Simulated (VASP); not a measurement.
# SbAsO (P4/nmm) in VASP: single point with PBE

Aim: the single point of SbAsO with PBE.

All numbers are computed with VASP 6.6.1; they aren't measurements. Logs are shortened: lines on timing, memory, paths and dates and some standing lists are left out, and cuts for length are marked.

## 1. The cell of the first run

Symmetry: P4/nmm, No. 129, tetragonal system. Conventional cell: a = 3.568 Å, b = 3.568 Å, c = 8.179 Å, α = 90.00°, β = 90.00°, γ = 90.00°. Sb (site symmetry 4mm) has 4 O at 2.09 Å within 2.8 Å. Within 2.8 Å of O (site symmetry -4m2) lie 4 Sb at 2.09 Å and 4 O at 2.52 Å. Within 4.0 Å of As (site symmetry 4mm) lie 5 Sb at 3.01 to 3.83 Å and 4 O at 3.26 Å and 8 As at 3.57 to 3.70 Å.

## 2. Single point, PBE

File POSCAR:

```
SbAsO
1.0
    3.5681230000      0.0000000000      0.0000000000
    0.0000000000      3.5681230000      0.0000000000
    0.0000000000      0.0000000000      8.1787050000
Sb O As
2 2 2
Direct
    0.2500000000      0.2500000000      0.1335800000
    0.7500000000      0.7500000000      0.8664200000
    0.2500000000      0.7500000000      0.0000000000
    0.7500000000      0.2500000000      0.0000000000
    0.2500000000      0.2500000000      0.6658600000
    0.7500000000      0.7500000000      0.3341400000
```

File INCAR.step1:

```
ALGO = Normal
EDIFF = 1E-6
ENCUT = 520
GGA = PE
GGA_COMPAT = False
ISIF = 2
ISMEAR = -1
LASPH = True
LCHARG = True
LORBIT = 11
LREAL = False
LWAVE = False
NBANDS = 25
NEDOS = 2001
NELM = 120
PREC = Accurate
SIGMA = 0.1
```

File KPOINTS.step1:

```
k-points
0
Gamma
  9 9 4
```

File INCAR.step2:

```
ALGO = Normal
EDIFF = 1E-6
ENCUT = 520
GGA = PE
GGA_COMPAT = False
ICHARG = 11
ISIF = 2
ISMEAR = -5
LASPH = True
LCHARG = False
LORBIT = 10
LREAL = False
LWAVE = False
NBANDS = 25
NEDOS = 1001
NELM = 120
PREC = Accurate
SIGMA = 0.1
```

File KPOINTS.step2:

```
k-points
0
Gamma
  14 14 6
```

Potentials or basis: VASP PAW PBE potentials, release 64 (Sb, O, As).

Run with:

```console
$ cat potpaw_PBE.64/Sb/POTCAR potpaw_PBE.64/O/POTCAR potpaw_PBE.64/As/POTCAR > POTCAR
$ cp INCAR.step1 INCAR
$ cp KPOINTS.step1 KPOINTS
$ mpirun -np 1 vasp_std > vasp.out
$ cp INCAR.step2 INCAR
$ cp KPOINTS.step2 KPOINTS
$ mpirun -np 1 vasp_std > vasp.out
```

OUTCAR:

```text
EDIFF = 1E-6
   ENCUT = 520
   GGA = PE
   ICHARG = 11
   ISIF = 2
   ISMEAR = -5
   LASPH = True
   LORBIT = 10
   LREAL = False
   NELM = 120
   PREC = Accurate

 ion  position               nearest neighbor table
   1  0.250  0.250  0.134-   3 2.09   4 2.09   3 2.09   4 2.09   6 3.01   6 3.01   6 3.01   6 3.01
                             2 3.34   2 3.34   2 3.34   2 3.34
   2  0.750  0.750  0.866-   3 2.09   4 2.09   4 2.09   3 2.09   5 3.01   5 3.01   5 3.01   5 3.01
                             1 3.34   1 3.34   1 3.34   1 3.34
   3  0.250  0.750  0.000-   1 2.09   2 2.09   1 2.09   2 2.09
   4  0.750  0.250  0.000-   1 2.09   2 2.09   2 2.09   1 2.09
   5  0.250  0.250  0.666-   2 3.01   2 3.01   2 3.01   2 3.01
   6  0.750  0.750  0.334-   1 3.01   1 3.01   1 3.01   1 3.01

  LATTYP: Found a simple tetragonal cell.
 ALAT       =     3.5681230000
 C/A-ratio  =     2.2921589306

  Lattice vectors:

 A1 = (   3.5681230000,   0.0000000000,   0.0000000000)
 A2 = (   0.0000000000,   3.5681230000,   0.0000000000)
 A3 = (   0.0000000000,   0.0000000000,   8.1787050000)

Analysis of symmetry for initial positions (statically):
=====================================================================
 Subroutine PRICEL returns:
 Original cell was already a primitive cell.

 Routine SETGRP: Setting up the symmetry group for a
 simple tetragonal supercell.

 Subroutine GETGRP returns: Found 16 space group operations
 (whereof  4 operations were pure point group operations)
 out of a pool of 16 trial point group operations.

The static configuration has the point symmetry C_2h.
 The point group associated with its full space group is D_4h.

Analysis of symmetry for dynamics (positions and initial velocities):
=====================================================================
 Subroutine PRICEL returns:
 Original cell was already a primitive cell.

 Routine SETGRP: Setting up the symmetry group for a
 simple tetragonal supercell.

 Subroutine GETGRP returns: Found 16 space group operations
 (whereof  4 operations were pure point group operations)
 out of a pool of 16 trial point group operations.

The dynamic configuration has the point symmetry C_2h.
 The point group associated with its full space group is D_4h.

 Subroutine INISYM returns: Found 16 space group operations
 (whereof  4 operations are pure point group operations),
 and found     1 'primitive' translations

----------------------------------------------------------------------------------------

                                     Primitive cell

  volume of cell :     104.1272

  direct lattice vectors                    reciprocal lattice vectors
     3.568123000  0.000000000  0.000000000     0.280259397  0.000000000  0.000000000
     0.000000000  3.568123000  0.000000000     0.000000000  0.280259397  0.000000000
     0.000000000  0.000000000  8.178705000     0.000000000  0.000000000  0.122268745

  length of vectors
     3.568123000  3.568123000  8.178705000     0.280259397  0.280259397  0.122268745

  position of ions in fractional coordinates (direct lattice)
     0.250000000  0.250000000  0.133580000
     0.750000000  0.750000000  0.866420000
     0.250000000  0.750000000  0.000000000
     0.750000000  0.250000000  0.000000000
     0.250000000  0.250000000  0.665860000
     0.750000000  0.750000000  0.334140000

  ion indices of the primitive-cell ions
   primitive index   ion index
                 1           1
                 2           2
                 3           3
                 4           4
                 5           5
                 6           6

----------------------------------------------------------------------------------------

 KPOINTS: k-points

Automatic generation of k-mesh.
 Grid dimensions read from file:
 generate k-points for:   14   14    6

 Generating k-lattice:

  Cartesian coordinates                     Fractional coordinates (reciprocal lattice)
     0.020018528  0.000000000  0.000000000     0.071428571  0.000000000  0.000000000
     0.000000000  0.020018528  0.000000000     0.000000000  0.071428571  0.000000000
     0.000000000  0.000000000  0.020378124     0.000000000  0.000000000  0.166666667

  Length of vectors
     0.020018528  0.020018528  0.020378124

  Shift w.r.t. Gamma in fractional coordinates (k-lattice)
     0.000000000  0.000000000  0.000000000

 TETIRR: Found   1764 inequivalent tetrahedra from     7056

 Subroutine IBZKPT returns following result:
 ===========================================

 Found    144 irreducible k-points:

 Following reciprocal coordinates:
            Coordinates               Weight
  0.000000  0.000000  0.000000      1.000000
  0.071429  0.000000  0.000000      4.000000
  0.142857  0.000000  0.000000      4.000000
  0.214286  0.000000  0.000000      4.000000
  0.285714  0.000000  0.000000      4.000000
  0.357143  0.000000  0.000000      4.000000
[... 16 lines left out ...]
  0.285714  0.214286  0.000000      8.000000
  0.357143  0.214286  0.000000      8.000000
 [... further k-points ...]
   k-points           NKPTS =    144   k-points in BZ     NKDIM =    144   number of bands    NBANDS=     25
   number of dos      NEDOS =   1001   number of ions     NIONS =      6
   total plane-waves  NPLWV =  50176
   dimension x,y,z NGX =    28 NGY =   28 NGZ =   64
   dimension x,y,z NGXF=    56 NGYF=   56 NGZF=  128
   ions per type =               2   2   2
   NGX,Y,Z   is equivalent  to a cutoff of  13.05, 13.05, 13.01 a.u.
   NGXF,Y,Z  is equivalent  to a cutoff of  26.09, 26.09, 26.02 a.u.
 SYSTEM =  unknown system
   PREC   = accura    normal or accurate (medium, high low for compatibility)
   ISTART =      0    job   : 0-new  1-cont  2-samecut
   ICHARG =     11    charge: 1-file 2-atom 10-const
   ISPIN  =      1    spin polarized calculation?
   LNONCOLLINEAR =      F non collinear calculations
   LSORBIT =      F    spin-orbit coupling
   LASPH  =      T    aspherical Exc in radial PAW
   ENCUT  =  520.0 eV  38.22 Ry    6.18 a.u.   6.63  6.63 15.21*2*pi/ulx,y,z
   NELM   =    120;   NELMIN=  2; NELMDL=  0     # of ELM steps
   EDIFF  = 0.1E-05   stopping-criterion for ELM
   LREAL  =      F    real-space projection
   EDIFFG = 0.1E-04   stopping-criterion for IOM
   NSW    =      0    number of steps for IOM
   IBRION =     -1    ionic relax: 0-MD 1-quasi-New 2-CG
   NFREE  =      0    steps in history (QN), initial steepest desc. (CG)
   ISIF   =      2    stress and relaxation
   ISYM   =      2    0-nonsym 1-usesym 2-fastsym
   POTIM  = 0.5000    time-step for ionic-motion
   TEBEG  =    0.0;   TEEND  =   0.0 temperature during run
   PSTRESS=    0.0 pullay stress
   NELECT =      32.0000    total number of electrons
   NUPDOWN=      -1.0000    fix difference up-down
   EMIN   =  10.00;   EMAX   =-10.00  energy-range for DOS
   EFERMI =   0.00;   METHOD = LEGACY
   ISMEAR =    -5;   SIGMA  =   0.10  broadening in eV -4-tet -1-fermi 0-gaus
   EFERMI_NEDOS =   21; number of points for ismear=-14 and -15
   IALGO  =     38    algorithm
   IMIX   =      4    mixing-type and parameters
     AMIX     =   0.40;   BMIX     =  1.00
     AMIX_MAG =   1.60;   BMIX_MAG =  1.00
  volume/ion in A,a.u.               =      17.35       117.11
  Fermi-wavevector in a.u.,A,eV,Ry     =   1.104765  2.087704 16.606003  1.220507
  Thomas-Fermi vector in A             =   2.241243
   LORBIT       =     10    0 simple, 1 ext, 2 COOP (PROOUT), +10 PAW based schemes
   GGA     = PE    functional components
   LHFCALC =     F    Hartree Fock is set to
   AEXX    =    0.0000 exact exchange contribution
   IVDW    =     0    specifies the selected vdW correction
   LEPSILON=     F    determine dielectric tensor
   LRPA    =     F    only Hartree local field effects (RPA)
 non-spin polarized calculation
 Fermi weights with tetrahedron method with Bloechl corrections
  energy-cutoff  :      520.00
  volume of cell :      104.13
 maximum number of plane-waves:      2825
 NGX is ok and might be reduce to    28

 number of electron      32.0000015 magnetization

 Free energy of the ion-electron system (eV)
  ---------------------------------------------------
  ext. energy  EPLUGINS =         0.00000000
  ---------------------------------------------------
  free energy    TOTEN  =       -27.23149252 eV

  energy without entropy =      -27.23149252  energy(sigma->0) =      -27.23149252

 E-fermi :   7.4225     XC(G=0): -10.5217

 val. band max:        7.5199968066   @ k =   0.2857   0.0000   0.3333
 cond. band min:       7.3383643795   @ k =   0.4286   0.2143   0.0000
 fundamental gap:     -0.1816324271
 Fermi energy:         7.4224925770

 k-point     1 :       0.0000    0.0000    0.0000
  band No.  band energies     occupation
      1     -16.1095      2.00000
      2     -12.6947      2.00000
      3      -5.6298      2.00000
      4      -4.4404      2.00000
      5      -1.9109      2.00000
      6      -1.9109      2.00000
[... 17 lines left out ...]
     24      13.7601      0.00000
     25      13.7936      0.00000

 k-point     2 :       0.0714    0.0000    0.0000
  band No.  band energies     occupation
      1     -16.0707      2.00000
      2     -12.7366      2.00000
      3      -5.5857      2.00000
      4      -4.3952      2.00000
      5      -2.1103      2.00000
      6      -1.8696      2.00000
[... 17 lines left out ...]
     24      13.3422      0.00000
     25      13.7202      0.00000
[... 586 lines left out ...]
     24      13.2910      0.00000
     25      14.5144      0.00000

 k-point    24 :       0.3571    0.2143    0.0000
  band No.  band energies     occupation
      1     -14.9404      2.00000
      2     -13.7002      2.00000
      3      -4.7928      2.00000
      4      -3.6354      2.00000
      5      -3.2252      2.00000
      6      -2.5116      2.00000
[... 17 lines left out ...]
     24      13.3177      0.00000
     25      14.3636      0.00000

 [... further k-points ...]

------------------------ aborting loop because EDIFF is reached ----------------------------------------

  FORCE on cell =-STRESS in cart. coord.  units (eV):
  Direction    XX          YY          ZZ          XY          YZ          ZX
  --------------------------------------------------------------------------------------
  -------------------------------------------------------------------------------------
  Total       10.0346210     10.0346210     12.4030253     -0.0000000     -0.0000000      0.0000000
  in kB      154.4000288    154.4000288    190.8420333     -0.0000000     -0.0000000      0.0000000
  external PRESSURE =     166.5473636 kB  Pullay stress =       0.0000000 kB

 VOLUME and BASIS-vectors are now :
 -----------------------------------------------------------------------------
  energy-cutoff  :      520.00
  volume of cell :      104.13
      direct lattice vectors                 reciprocal lattice vectors
     3.568123000  0.000000000  0.000000000     0.280259397  0.000000000  0.000000000
     0.000000000  3.568123000  0.000000000     0.000000000  0.280259397  0.000000000
     0.000000000  0.000000000  8.178705000     0.000000000  0.000000000  0.122268745

 POSITION                                       TOTAL-FORCE (eV/Angst)
 -----------------------------------------------------------------------------------
      0.89203      0.89203      1.09251        -0.000000     -0.000000      5.753486
      2.67609      2.67609      7.08619         0.000000      0.000000     -5.753486
      0.89203      2.67609      0.00000        -0.000000      0.000000     -0.000000
      2.67609      0.89203      0.00000         0.000000      0.000000     -0.000000
      0.89203      0.89203      5.44587        -0.000000      0.000000     -0.809147
      2.67609      2.67609      2.73283         0.000000      0.000000      0.809147
 -----------------------------------------------------------------------------------
    total drift:                                0.000000      0.000000      0.000000

  FREE ENERGIE OF THE ION-ELECTRON SYSTEM (eV)
  ---------------------------------------------------
  free  energy   TOTEN  =       -27.2314925181 eV

  energy  without entropy=      -27.2314925181  energy(sigma->0) =      -27.23149252

 total charge

# of ion       s       p       d       tot
------------------------------------------
    1        1.211   0.946   0.154   2.310
    2        1.211   0.946   0.154   2.310
    3        1.597   3.544   0.000   5.141
    4        1.597   3.544   0.000   5.141
    5        1.310   1.293   0.022   2.626
    6        1.310   1.293   0.022   2.626
--------------------------------------------------
tot          8.237  11.566   0.352  20.155
```

Run time: 6.2 min. Hardware: 1 thread of Intel Xeon 8481C, shared host; peak memory 0.47 GiB.

Results:

```
Valence electrons inside the program's atomic spheres : Sb 2.31; O 5.14; As 2.63
```

Levels at points of the mesh, in eV from the Fermi level:
```csv
k point,band 13,band 14,band 15,band 16,band 17,band 18,band 19,band 20
"(0.00, 0.00, 0.00)",-0.78,-0.68,-0.26,-0.26,0.11,0.11,1.31,3.16
"(0.50, 0.00, 0.00)",-1.52,-1.52,0.64,0.64,1.40,1.40,3.85,3.85
"(0.50, 0.50, 0.00)",-3.73,-3.73,-1.88,-1.88,-0.17,-0.17,2.26,2.26
"(0.00, 0.00, 0.50)",-1.99,-0.60,-0.60,0.65,0.65,1.06,1.68,1.95
"(0.50, 0.00, 0.50)",-1.21,-1.21,0.52,0.52,1.38,1.38,3.92,3.92
"(0.50, 0.50, 0.50)",-3.20,-3.20,-2.69,-2.69,-0.54,-0.54,3.75,3.75
```

Caveat: spin-orbit coupling is left out, which moves the levels of the heavy elements.
